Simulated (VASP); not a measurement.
# Ti: single point with PBEsol

Ti:

```
CELL_PARAMETERS angstrom
2.80974 0.00000 0.00000
-1.40487 2.43330 0.00000
0.00000 0.00000 4.89217
ATOMIC_POSITIONS crystal
Ti 0.33333 0.66667 0.25000
Ti 0.66667 0.33333 0.75000
```

This cell differs from its parent crystal: ratio of the length along z to the lengths across it x 1.1, volume and fractional coordinates fixed.

```yaml
Program: VASP 6.6.1
Task: single point
Functional: PBEsol
Potentials_or_basis: VASP PAW PBE potentials, release 64 (Ti_sv)
Cutoff: 520 eV
k_mesh: 24 × 24 × 14
Occupations: gaussian, width 0.15 eV
Spin: no spin polarisation
Dipole_correction: no
Further_INCAR_settings: ALGO = Fast; EDIFF = 1e-06; NBANDS = 19
```

```
Pressure               : -0.3 GPa
Band gap on the k mesh : zero (bands 12 and 13 overlap by 0.60 eV)
```

Stress tensor (GPa, compression positive):
```
 2.91  0.00  0.00
 0.00  2.91  0.00
 0.00  0.00 -6.85
```

Levels at points of the mesh, in eV from the Fermi level:
```tsv
k point	band 10	band 11	band 12	band 13	band 14	band 15
(0.00, 0.00, 0.00)	-2.83	0.10	0.35	0.94	0.94	1.31
(0.50, 0.00, 0.00)	-2.22	-2.01	-0.16	0.33	0.93	1.02
(0.00, 0.00, 0.50)	-4.56	-0.27	-0.27	0.95	0.95	0.95
(0.50, 0.00, 0.50)	-2.62	-1.03	-1.03	1.60	1.60	2.11
```

Run time: 10 min on 1 thread of Intel(R) Xeon(R) Platinum 8375C CPU @ 2.90GHz (Ice Lake), on a shared host, peak memory 0.36 GiB.

Caveat: the stress differs along the axes, from -7 to 3 GPa; the PAW data sets were made with another functional, which shifts forces and pressure a little.
